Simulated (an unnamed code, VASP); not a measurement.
# One calculation of PtS2, two programs

File INCAR:

```
  ALGO = Normal
  EDIFF = 1E-6
  ENCUT = 520
  GGA = PE
  ISIF = 2
  ISMEAR = 0
  LASPH = T
  LCHARG = F
  LREAL = F
  LWAVE = F
  NBANDS = 18
  NELM = 80
  PREC = Accurate
  SIGMA = 0.05
```

KPOINTS

```
k-points
0
Gamma
  12 12 8
```

POSCAR

```
PtS2
1.0
    3.5431994758      0.0000000000      0.0000000000
   -1.7715997379      3.0685007567      0.0000000000
    0.0000000000      0.0000000000      5.0388000000
Pt S
1 2
Direct
    0.0000000000      0.0000000000      0.0000000000
    0.2388970692      0.5975345233      0.3095379852
    0.6666666667      0.3333333333      0.7500000000
```

Input for the unnamed code:

```yaml
crystal:
  lattice:
    - [3.5431994758, 0.0, 0.0]
    - [-1.7715997379, 3.0685007567, 0.0]
    - [0.0, 0.0, 5.0388]
  atoms:
    - { symbol: Pt, position: [0.0, 0.0, 0.0] }
    - { symbol: S, position: [0.2388970692, 0.5975345233, 0.3095379852] }
    - { symbol: S, position: [0.6666666667, 0.3333333333, 0.75] }
basis:
  ecutwfc: 420
kpoints:
  mp_grid: { grid: [12, 12, 8] }
hamiltonian:
  xc: pbe
scf:
  occupations: { method: gaussian, width: 0.05 }
output:
  forces: true
  stress: true
  eigenvalues: true
```

Alike in both runs: task single point; functional PBE; k mesh 12 × 12 × 8; occupations gaussian, width 0.05 eV; no spin polarisation.

```csv
,VASP,unnamed code
version,VASP 6.6.1,unnamed code
potentials or method,"VASP PAW PBE potentials, release 64 (Pt, S)","scalar-relativistic, plane waves, PAW"
plane-wave cutoff (eV),520,420
valence electrons in the cell,22,30
```

VASP gave:

```
gap on the k mesh at the Fermi level (eV)                     : none
pressure (GPa)                                                : -4.1
traceless stress, the component that is largest in VASP (GPa) : -5.10
rms of the force components (eV/Å)                            : 0.974
```

What did the unnamed code give for the same quantities?

gap on the k mesh at the Fermi level (eV): none; pressure (GPa): -3.8; traceless stress, the component that is largest in VASP (GPa): -5.17; rms of the force components (eV/Å): 0.967.

Atom by atom the forces differ by 0.015 eV/Å (rms over components). A gap of «none» marks a metal or a gap that the smearing closes. The functional is the same, so the differences come from potentials, cutoffs and numerics. VASP's potentials hold 22 valence electrons a cell and the unnamed code's 30, so a difference there can come from the potentials and not from the codes.

Spin-orbit coupling is off throughout.

Cost of the runs:

|  | unnamed code | VASP |
| --- | --- | --- |
| wall time | 35 s | not given |
| run on | 1 thread | 1 core |
| processor | AMD EPYC 7R43 (Zen 3) | AMD EPYC 9R45 (Zen 5) |
| launch command | `dft run input.yaml --threads 1 --pin off --max-ram 2560MiB --backend cpu --events-out ev --progress --plain --runs-dir out` | `mpirun -np 1 vasp_std > vasp.out` |

Each run was timed once on a shared host, so it is rough. A run may also have computed things that aren't shown. The unnamed code was a development build.
